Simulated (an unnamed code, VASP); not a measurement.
# Sn7O16: VASP beside the unnamed code

```
Sn O
1.0
    -4.76897    4.76897    0.00000
     4.76897    4.76897    0.00000
     0.00000   -4.76897   -6.42414
Sn O
7 16
Direct
  0.24604 0.24604 0.49209
  0.75396 0.75396 0.50791
  0.50000 0.50000 0.00000
  0.12651 0.62651 0.25302
  0.87349 0.37349 0.74698
  0.62349 0.12349 0.24699
  0.37651 0.87651 0.75301
  0.24928 0.55430 0.49857
  0.00000 0.31770 0.00000
  0.75072 0.05573 0.50143
  0.50000 0.80459 0.00000
  0.43376 0.62607 0.25214
  0.18162 0.37393 0.74786
  0.92823 0.13108 0.26215
  0.66607 0.86892 0.73785
  0.24928 0.94427 0.49857
  0.00000 0.68230 0.00000
  0.75072 0.44570 0.50143
  0.50000 0.19541 0.00000
  0.81838 0.62607 0.25214
  0.56624 0.37393 0.74786
  0.33393 0.13108 0.26215
  0.07177 0.86892 0.73785
```

Change from the starting cell: Sn vacancy after atom 1 has jumped, atoms relaxed.

Alike in both runs: functional PBEsol; k mesh 4 × 4 × 4; occupations gaussian, width 0.05 eV; no spin polarisation.

The unnamed code relaxed the structure, and its values are those at the end. VASP's run is a single point on that final structure, the one shown.

```csv
,VASP,unnamed code
version,VASP 6.6.1,unnamed code
potentials or method,"VASP PAW PBE potentials, release 64 (Sn_d, O)","scalar-relativistic, plane waves, PAW"
plane-wave cutoff (eV),520,420
valence electrons in the cell,194,194
```

VASP gave:

* gap on the k mesh at the Fermi level (eV): none
* pressure (GPa): 2.2
* rms of the force components (eV/Å): 0.015

Question: Estimate the unnamed code's values.

Answer: gap on the k mesh at the Fermi level (eV): none; pressure (GPa): 1.6; rms of the force components (eV/Å): 0.001.

VASP's potentials were made for PBE, not for PBEsol. A gap of «none» marks a metal or a gap that the smearing closes. The unnamed code's warnings: stress scf threshold loose.

How long it took:

|  | VASP | unnamed code |
| --- | --- | --- |
| wall time | not given | 105 s |
| run on | 1 core | 4 threads |
| processor | virtual AMD Turin | Arm Neoverse V1 |
| launch command | `mpirun -np 1 vasp_std > vasp.out` | `dft run input.yaml --threads 4 --pin off --max-ram 9216MiB --backend cpu --events-out ev --progress --plain --runs-dir out` |

Each time is that of a single run on a host shared with other jobs, which can slow it. The unnamed code's time covers its whole relaxation, of 5 steps. The unnamed code was a development build. These times show the scale of the cost.
